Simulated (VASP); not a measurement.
# BP in VASP: single point with PBEsol+D3(BJ)

Aim: the single point of BP with PBEsol+D3(BJ).

Everything below comes from runs of VASP 6.6.1. Logs are shortened: lines on timing, memory, paths and dates and some standing lists are left out, and cuts for length are marked.

## 1. The cell of the first run

The cell holds a slab with vacuum, 2 atoms: a = 3.188 Å, b = 3.188 Å, c = 21.400 Å, α = 90.00°, β = 90.00°, γ = 120.00°.

## 2. Single point, PBEsol+D3(BJ)

INCAR

```
  PREC = Accurate
  ENCUT = 420
  EDIFF = 1E-6
  ISMEAR = 0
  SIGMA = 0.04
  LREAL = F
  LASPH = T
  NELM = 120
  ALGO = Normal
  ISIF = 2
  LWAVE = F
  LCHARG = F
  LDIPOL = T
  IDIPOL = 3
  DIPOL = 0.5 0.5 0.649
  GGA = PS
  IVDW = 12
  NBANDS = 11
  GGA_COMPAT = F
  NELMDL = -8
```

KPOINTS

```
regular mesh
0
Gamma
  12 12 1
```

POSCAR

```
BP
1.0
    3.1881876348      0.0000000000      0.0000000000
   -1.5940938174      2.7610514838      0.0000000000
    0.0000000000      0.0000000000     21.4000000000
B P
1 1
Direct
    0.3333333333      0.6666666667      0.6492749633
    0.0000000000      0.0000000000      0.6479754556
```

Potentials or basis: VASP PAW PBE potentials, release 64 (B, P).

Run with:

```bash
$ cat potpaw_PBE.64/B/POTCAR potpaw_PBE.64/P/POTCAR > POTCAR
$ mpirun -np 1 vasp_std > vasp.out
```

OUTCAR:

```text
PREC = Accurate
   ENCUT = 420
   EDIFF = 1E-6
   ISMEAR = 0
   LREAL = F
   LASPH = T
   NELM = 120
   ISIF = 2
   GGA = PS
   IVDW = 12
   NELMDL = -8
 IVDW          = 12

 ion  position               nearest neighbor table
   1  0.333  0.667  0.649-   2 1.84   2 1.84   2 1.84
   2  0.000  0.000  0.648-   1 1.84   1 1.84   1 1.84

  LATTYP: Found a hexagonal cell.
 ALAT       =     3.1881876348
 C/A-ratio  =     6.7122774602

  Lattice vectors:

 A1 = (   3.1881876348,   0.0000000000,   0.0000000000)
 A2 = (  -1.5940938174,   2.7610514838,   0.0000000000)
 A3 = (   0.0000000000,   0.0000000000,  21.4000000000)

Analysis of symmetry for initial positions (statically):
=====================================================================
 Subroutine PRICEL returns:
 Original cell was already a primitive cell.

 Routine SETGRP: Setting up the symmetry group for a
 hexagonal supercell.

 Subroutine GETGRP returns: Found  6 space group operations
 (whereof  6 operations were pure point group operations)
 out of a pool of 24 trial point group operations.

The static configuration has the point symmetry C_3v.

Analysis of symmetry for dynamics (positions and initial velocities):
=====================================================================
 Subroutine PRICEL returns:
 Original cell was already a primitive cell.

 Routine SETGRP: Setting up the symmetry group for a
 hexagonal supercell.

 Subroutine GETGRP returns: Found  6 space group operations
 (whereof  6 operations were pure point group operations)
 out of a pool of 24 trial point group operations.

The dynamic configuration has the point symmetry C_3v.

 Subroutine INISYM returns: Found  6 space group operations
 (whereof  6 operations are pure point group operations),
 and found     1 'primitive' translations

----------------------------------------------------------------------------------------

                                     Primitive cell

  volume of cell :     188.3789

  direct lattice vectors                    reciprocal lattice vectors
     3.188187635  0.000000000  0.000000000     0.313657825  0.181090430  0.000000000
    -1.594093817  2.761051484  0.000000000     0.000000000  0.362180860  0.000000000
     0.000000000  0.000000000 21.400000000     0.000000000  0.000000000  0.046728972

  length of vectors
     3.188187635  3.188187635 21.400000000     0.362180860  0.362180860  0.046728972

  position of ions in fractional coordinates (direct lattice)
     0.333333333  0.666666667  0.649274963
     0.000000000  0.000000000  0.647975456

[... 87 lines left out ...]
   IALGO  =     38    algorithm
   IMIX   =      4    mixing-type and parameters
     AMIX     =   0.40;   BMIX     =  1.00
     AMIX_MAG =   1.60;   BMIX_MAG =  1.00
  volume/ion in A,a.u.               =      94.19       635.62
  Fermi-wavevector in a.u.,A,eV,Ry     =   0.571164  1.079343  4.438605  0.326228
  Thomas-Fermi vector in A             =   1.611515
   LORBIT       =      0    0 simple, 1 ext, 2 COOP (PROOUT), +10 PAW based schemes
   GGA     = PS    functional components
   LHFCALC =     F    Hartree Fock is set to
   AEXX    =    0.0000 exact exchange contribution
   IVDW    =    12    specifies the selected vdW correction
   LEPSILON=     F    determine dielectric tensor
   LRPA    =     F    only Hartree local field effects (RPA)
 non-spin polarized calculation
 Gauss-broadening in eV      SIGMA  =   0.04
  energy-cutoff  :      420.00
  volume of cell :      188.38
 maximum number of plane-waves:      3731
 NGX is ok and might be reduce to    24
   NGX = 11   NGY = 11   NGZ = 71

 dipolmoment           0.000000      0.000000     -0.000001 electrons x Angstroem

 number of electron       8.0000000 magnetization

 dipolmoment           0.000000      0.000000      0.000755 electrons x Angstroem

 Free energy of the ion-electron system (eV)
  ---------------------------------------------------
  ext. energy  EPLUGINS =         0.00000000
  ---------------------------------------------------
  free energy    TOTEN  =       -12.70852691 eV

  energy without entropy =      -12.70852691  energy(sigma->0) =      -12.70852691

 E-fermi :  -3.4246     XC(G=0):  -2.0228

 val. band max:       -3.6283573756   @ k =   0.3333   0.3333   0.0000
 cond. band min:      -2.7688675529   @ k =   0.3333   0.3333   0.0000
 fundamental gap:      0.8594898227
 Fermi energy:        -3.4245905279

 k-point     1 :       0.0000    0.0000    0.0000
  band No.  band energies     occupation
      1     -17.4150      2.00000
      2      -7.8938      2.00000
      3      -5.2303      2.00000
      4      -5.2303      2.00000
      5       0.1769      0.00000
      6       1.0774      0.00000
      7       1.0774      0.00000
      8       1.3574      0.00000
      9       1.5655      0.00000
     10       2.2539      0.00000
     11       2.4581      0.00000
[... 239 lines left out ...]
 k-point    19 :       0.3333    0.3333    0.0000
  band No.  band energies     occupation
      1     -13.8897      2.00000
      2     -11.5402      2.00000
      3     -10.0191      2.00000
      4      -3.6284      2.00000
      5      -2.7689      0.00000
      6       2.6645      0.00000
      7       3.7901      0.00000
      8       4.8720      0.00000
      9       6.1374      0.00000
     10       7.1830      0.00000
     11       7.2930      0.00000

------------------------ aborting loop because EDIFF is reached ----------------------------------------

 vacuum level on the upper side and lower side of the slab       (xc-potential included)        -0.090        -0.092

 Edisp (eV)   -0.16725

 E8    (eV) :    -0.1010

  FORCE on cell =-STRESS in cart. coord.  units (eV):
  Direction    XX          YY          ZZ          XY          YZ          ZX
  --------------------------------------------------------------------------------------
  -------------------------------------------------------------------------------------
  Total       0.24479     0.24479    -0.00705     0.00000     0.00000    -0.00000
  in kB       2.08199     2.08199    -0.05999     0.00000     0.00000    -0.00000
  external pressure =        1.37 kB  Pullay stress =        0.00 kB

 VOLUME and BASIS-vectors are now :
 -----------------------------------------------------------------------------
  energy-cutoff  :      420.00
  volume of cell :      188.38
      direct lattice vectors                 reciprocal lattice vectors
     3.188187635  0.000000000  0.000000000     0.313657825  0.181090430  0.000000000
    -1.594093817  2.761051484  0.000000000     0.000000000  0.362180860  0.000000000
     0.000000000  0.000000000 21.400000000     0.000000000  0.000000000  0.046728972

 POSITION                                       TOTAL-FORCE (eV/Angst)
 -----------------------------------------------------------------------------------
     -0.00000      1.84070     13.89448        -0.000000      0.000000     -0.072473
      0.00000      0.00000     13.86667         0.000000      0.000000      0.072473
 -----------------------------------------------------------------------------------
    total drift:                                0.000000     -0.000000      0.000012

  FREE ENERGIE OF THE ION-ELECTRON SYSTEM (eV)
  ---------------------------------------------------
  free  energy   TOTEN  =       -12.8757775054 eV

  energy  without entropy=      -12.8757775054  energy(sigma->0) =      -12.87577751

 vacuum level on the upper side and lower side of the slab         1.391         1.380
```

stdout:

```text
POSCAR found type information on POSCAR B P
 POSCAR found :  2 types and       2 ions
 scaLAPACK will be used
 -----------------------------------------------------------------------------
|                                                                             |
|                                                                             |
|     You enforced a specific xc type in the INCAR file but a different       |
|     I HOPE YOU KNOW WHAT YOU ARE DOING!                                     |
|                                                                             |
 -----------------------------------------------------------------------------

 LDA part: xc-table for (Slater+PW92), standard interpolation
 POSCAR, INCAR and KPOINTS ok, starting setup
 FFT: planning ... GRIDC
 FFT: planning ... GRID_SOFT
 FFT: planning ... GRID
 WAVECAR not read
 entering main loop
```

It took 28 s on 1 thread of Intel Xeon 6975P-C (Granite Rapids), shared host; peak memory 0.27 GiB.

Results:

| Property | Result |
| --- | --- |
| Free energy | -12.8758 eV |
| Largest force | 0.072 eV/Å |
| Band gap on the k mesh | 0.86 eV |
| Dispersion energy per atom | -0.084 eV |

Forces in eV/Å, atoms in the order of the input:
```
B    0.000  0.000 -0.072
P    0.000  0.000  0.072
```

Caveat: the PAW data sets were made with another functional, which shifts forces and pressure a little.
